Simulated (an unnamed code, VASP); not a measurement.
# Al in VASP and in the unnamed code

```
Al
1.0
     2.75825    0.00000    0.00000
    -1.37912    2.38871    0.00000
     0.00000    0.00000    4.44799
Al
2
Direct
  0.33333 0.66667 0.25000
  0.66667 0.33333 0.75000
```

Alike in both runs: task single point; functional LDA; k mesh 14 × 14 × 8; occupations fermi-dirac, width 0.1 eV; no spin polarisation.

|  | VASP | unnamed code |
| --- | --- | --- |
| version | VASP 6.6.1 | unnamed code |
| potentials or method | VASP PAW LDA potentials, release 64 (Al), cutoff 520 eV | plane waves (420 eV) with PAW, scalar-relativistic |
| valence electrons in the cell | 6 | 6 |

The unnamed code gave:

- pressure (GPa): 8.1
- traceless stress, the component that is largest in VASP (GPa): 1.73

Problem. Estimate VASP's values.

Solution. Pressure (GPa): 8.3; traceless stress, the component that is largest in VASP (GPa): 1.74.

LDA's correlation is that of Perdew and Zunger in VASP and of Perdew and Wang (1992) in the unnamed code.

Time and hardware:

|  | VASP | unnamed code |
| --- | --- | --- |
| wall time | not given | 0.85 s |
| run on | 1 core | 2 threads |
| processor | Intel Xeon 6975P-C | Arm Neoverse V2 |
| launch command | `mpirun -np 1 vasp_std > vasp.out` | not recorded |

Each time is that of a single run on a host shared with other jobs, which can slow it. A time includes anything else that the run computed. The unnamed code was a development build. These times show the scale of the cost.
